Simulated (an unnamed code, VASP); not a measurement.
## C in VASP and in the unnamed code

INCAR

```
SYSTEM = C
ALGO = Normal
EDIFF = 1E-7
EDIFFG = -0.005
ENCUT = 600
GGA = CA
IBRION = 2
ISIF = 3
ISMEAR = 0
LASPH = .TRUE.
LCHARG = .FALSE.
LREAL = .FALSE.
LWAVE = .FALSE.
NELM = 100
NSW = 100
PREC = Accurate
SIGMA = 0.02
```

The input KPOINTS:

```
k-points
0
G
  15 15 15
  0 0 0
```

POSCAR

```
C
1.0
    1.2226153810      0.7058773193      3.2897331974
   -1.2226153810      0.7058773193      3.2897331974
    0.0000000000     -1.4117546386      3.2897331974
C
2
Direct
    0.1665204612      0.1665204612      0.1665204612
    0.8334795388      0.8334795388      0.8334795388
```

Input for the unnamed code:

```yaml
crystal:
  lattice:
    - [1.222615381, 0.7058773193, 3.2897331974]
    - [-1.222615381, 0.7058773193, 3.2897331974]
    - [0.0, -1.4117546386, 3.2897331974]
  atoms:
    - { symbol: C, position: [0.1665204612, 0.1665204612, 0.1665204612] }
    - { symbol: C, position: [0.8334795388, 0.8334795388, 0.8334795388] }
basis:
  ecutwfc: 420
kpoints:
  mp_grid: { grid: [15, 15, 15] }
hamiltonian:
  xc: lda
  pseudopotentials: { kind: paw, paw: { folder: soft_1 } }
scf:
  occupations: { method: gaussian, width: 0.02 }
output:
  forces: true
  stress: true
  eigenvalues: true
relax:
  adjacent_minimum: "off"
  f_tol: 0.005
  max_steps: 80
  cell: { stress_tol: 0.05 }
```

Alike in both runs: task relaxation of cell and atoms; functional LDA; k mesh 15 × 15 × 15; occupations gaussian, width 0.02 eV; no spin polarisation.

|  | VASP | unnamed code |
| --- | --- | --- |
| version | VASP 6.6.1 | unnamed code |
| potentials or method | VASP PAW LDA potentials, release 64 (C), cutoff 600 eV | scalar-relativistic, plane waves, PAW |
| valence electrons in the cell | 8 | 8 |

VASP gave:

```
gap on the k mesh at the Fermi level, each at its own relaxed structure (eV) : 0.75
relaxed volume (Å³/atom)                                                     : 8.52
relaxed cell length with the largest relative difference (Å)                 : 3.578
```

Problem. What did the unnamed code give for the same quantities?

Solution. gap on the k mesh at the Fermi level, each at its own relaxed structure (eV): 0.72; relaxed volume (Å³/atom): 8.57; relaxed cell length with the largest relative difference (Å): 3.601.

LDA's correlation is that of Perdew and Zunger in VASP and of Perdew and Wang (1992) in the unnamed code.

Time and hardware:

|  | VASP | unnamed code |
| --- | --- | --- |
| wall time | not given | 22 s |
| run on | 1 core | 2 threads |
| processor | Intel Xeon 8259CL | Arm Neoverse N1 |
| launch command | `mpirun -np 1 vasp_std > vasp.out` | `dft run input.yaml --threads 2 --pin off --max-ram 6144MiB --backend cpu --events-out ev --progress --plain --runs-dir out` |

Each time is that of a single run on a host shared with other jobs, which can slow it. The unnamed code's time covers its whole relaxation, of 6 steps. The unnamed code was a development build.
